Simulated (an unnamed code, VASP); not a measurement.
CdSn2O3: VASP beside the unnamed code

```
CELL_PARAMETERS angstrom
3.87034 -4.98666 0.00000
3.87034 4.98666 0.00000
0.00000 0.00000 3.24552
ATOMIC_POSITIONS crystal
Cd 0.00000 0.00000 0.50000
Sn 0.50000 0.00000 0.00000
Sn 0.00000 0.50000 0.00000
O 0.85265 0.14735 0.00000
O 0.14735 0.85265 0.00000
O 0.50000 0.50000 0.50000
```

Alike in both runs: functional PBE; k mesh 4 × 4 × 6; occupations gaussian, width 0.1 eV; no spin polarisation.

The unnamed code relaxed the structure, and its values are those at the end. VASP's run is a single point on that final structure, the one shown.

|  | VASP | unnamed code |
| --- | --- | --- |
| version | VASP 6.6.1 | unnamed code |
| potentials or method | VASP PAW PBE potentials, release 64 (Cd_sv_GW, Sn_d, O) | scalar-relativistic, plane waves, PAW |
| plane-wave cutoff (eV) | 700 | 420 |
| valence electrons in the cell | 66 | 66 |

The unnamed code gave:

```
gap on the k mesh at the Fermi level (eV) : none
pressure (GPa)                            : -0.1
rms of the force components (eV/Å)        : 0.001
```

**Question.** What did VASP give for the same quantities?

**Answer.** gap on the k mesh at the Fermi level (eV): none; pressure (GPa): -0.1; rms of the force components (eV/Å): 0.004.

A gap of «none» marks a metal or a gap that the smearing closes.

How long it took:

- unnamed code: 12 s of wall time on 1 thread of an Intel Xeon 6975P-C (Granite Rapids), started by `dft run input.yaml --threads 1 --pin off --max-ram 2560MiB --backend cpu --events-out ev --progress --plain --runs-dir out`.

Each run was timed once on a host shared with other jobs, which can slow it. The unnamed code's time covers its whole relaxation, of 3 steps. The unnamed code was a development build. These times show the scale of the cost.
